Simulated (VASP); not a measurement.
Input of a VASP 6.6.1 run:

The input INCAR:

```
  ALGO = Normal
  EDIFF = 1E-6
  ENCUT = 500
  GGA_COMPAT = False
  ISIF = 2
  ISMEAR = -1
  LASPH = True
  LCHARG = False
  LREAL = False
  LWAVE = False
  NBANDS = 8
  NELM = 120
  PREC = Accurate
  SIGMA = 0.05
```

The input KPOINTS:

```
k-points
0
Gamma
  15 15 15
```

File POSCAR:

```
Al
1.0
    0.0202480500      2.0248050000      2.0248050000
    2.0248050000      0.0202480500      2.0248050000
    2.0450530500      2.0450530500      0.0000000000
Al
1
Direct
    0.0000000000      0.0000000000      0.0000000000
```

Potentials or basis: VASP PAW LDA potentials, release 64 (Al).

Command:

```console
$ cat potpaw_LDA.64/Al/POTCAR > POTCAR
$ mpirun -np 1 vasp_std > vasp.out
```

Q: Predict the band gap on the k mesh.

A: Zero (an odd number of electrons rules out a gap without spin polarisation).

Q: Predict the pressure.

A: -3.6 GPa.

Stress tensor (GPa, compression positive):
```
-3.46 -0.34  0.00
-0.34 -3.46  0.00
 0.00  0.00 -4.01
```

Caveat: the cell stands under tension.

Run time: the LDA single point behind this took 32 s on one MPI rank of Intel Xeon (Emerald Rapids). The host was shared with other jobs, which can slow a run.
